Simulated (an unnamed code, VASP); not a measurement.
# Two plane-wave programs on GaSb

```
Ga Sb
1.0
     0.01590    3.03896    3.01142
     3.03896    0.01590    3.01142
     3.05486    3.05486    0.00000
Ga Sb
1 1
Direct
  0.00078 0.00078 0.99922
  0.24922 0.24922 0.25078
```

Alike in both runs: task single point; functional LDA; k mesh 10 × 10 × 10; occupations gaussian, width 0.01 eV; no spin polarisation.

|  | VASP | unnamed code |
| --- | --- | --- |
| version | VASP 6.6.1 | unnamed code |
| potentials or method | VASP PAW LDA potentials, release 64 (Ga_d, Sb) | scalar-relativistic, plane waves, PAW |
| plane-wave cutoff (eV) | 500 | 420 |
| valence electrons in the cell | 18 | 28 |

```tsv
	VASP	unnamed code	unnamed code less VASP
gap on the k mesh at the Fermi level (eV)	0.07	0.03	-0.034
least direct gap on the mesh (eV)	0.07	0.03	-0.034
```

LDA's correlation is that of Perdew and Zunger in VASP and of Perdew and Wang (1992) in the unnamed code. VASP's potentials hold 18 valence electrons a cell and the unnamed code's 28, so a difference there can come from the potentials and not from the codes.

Neither program's run includes spin-orbit coupling.

How long it took:

- unnamed code: 2.5 s of wall time on 4 threads of an Intel Xeon 6975P-C (Granite Rapids), started by `dft run input.yaml --threads 4 --pin off --max-ram 8192MiB --backend cpu --events-out ev --progress --plain --runs-dir out`.

Each run was timed once on a shared host, so it is rough. A time includes anything else that the run computed. The unnamed code was a development build. These times show the scale of the cost.
